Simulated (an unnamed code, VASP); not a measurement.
# One calculation of EuS, two programs

```
Eu S
1.0
     0.00000    2.95851    2.95851
     2.95851    0.00000    2.95851
     2.95851    2.95851    0.00000
Eu S
1 1
Cartesian
  0.0000 0.0000 0.0000
  2.9585 2.9585 2.9585
```

Alike in both runs: task single point; functional r2SCAN; k mesh 8 × 8 × 8; occupations fermi-dirac, width 0.05 eV; collinear spin.

|  | VASP | unnamed code |
| --- | --- | --- |
| version | VASP 6.6.1 | unnamed code |
| potentials or method | VASP PAW PBE potentials, release 64 (Eu, S) | unnamed-code PAW |
| plane-wave cutoff (eV) | 800 | 500 |
| valence electrons in the cell | 23 | 23 |

```tsv
	VASP	unnamed code	unnamed code less VASP
gap on the k mesh at the Fermi level (eV)	none	none	-
pressure (GPa)	-1.6	-1.2	+0.40
net moment per atom (μB)	3.49	3.50	+0.002
size of the moment on the site where the two differ most (μB)	6.53	6.80	+0.276
```

VASP's potentials were made for PBE, not for r2SCAN. Site moments also hang on the region over which each program counts them. A gap of «none» marks a metal or a gap that the smearing closes.

Neither program's run includes spin-orbit coupling. Noted on the unnamed code's run: the magnetic or orbital state may not be the lowest.

Time and hardware:

|  | VASP | unnamed code |
| --- | --- | --- |
| wall time | not given | 6.3 s |
| run on | 1 core | 2 threads |
| processor | Intel Xeon Platinum 8488C (Sapphire Rapids) | Intel Xeon at 2.8 GHz (Skylake/Cascade Lake) |
| launch command | `mpirun -np 1 vasp_std > vasp.out` | `dft run input.yaml --threads 2 --pin off --max-ram 5632MiB --backend cpu --events-out ev --progress --plain --runs-dir out` |

Each run was timed once on a host shared with other jobs, which can slow it. A run may also have computed things that aren't shown. The unnamed code was a development build.
